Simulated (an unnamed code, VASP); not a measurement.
**Two plane-wave programs on AlRu**

```
Al Ru
1.0
     2.98250    0.00000    0.00000
     0.00000    2.98250    0.00000
     0.00000    0.00000    2.98250
Al Ru
1 1
Direct
  0.00000 0.00000 0.00000
  0.50000 0.50000 0.50000
```

Alike in both runs: task single point; functional PBE; dispersion D3(BJ); k mesh 6 × 6 × 6; occupations gaussian, width 0.1 eV; no spin polarisation.

|  | VASP | unnamed code |
| --- | --- | --- |
| version | VASP 6.6.1 | unnamed code |
| potentials or method | VASP PAW PBE potentials, release 64 (Al, Ru_pv) | scalar-relativistic, plane waves, PAW |
| plane-wave cutoff (eV) | 500 | 420 |
| valence electrons in the cell | 17 | 19 |

```csv
,VASP,unnamed code,unnamed code less VASP
gap on the k mesh at the Fermi level (eV),none,none,-
pressure (GPa),-2.1,-2.1,-0.03
```

A gap of «none» marks a metal or a gap that the smearing closes. VASP's potentials hold 17 valence electrons a cell and the unnamed code's 19, so a difference there can come from the potentials and not from the codes.

How long it took:

- unnamed code: 0.21 s of wall time on 2 threads of an AMD EPYC 9R45 (Zen 5), started by `dft run input.yaml --threads 2 --pin off --max-ram 5120MiB --backend cpu --events-out ev --progress --plain --runs-dir out`.

Each time is that of a single run on a shared host, so it is rough. A time includes anything else that the run computed. The unnamed code was a development build. These times show the scale of the cost.
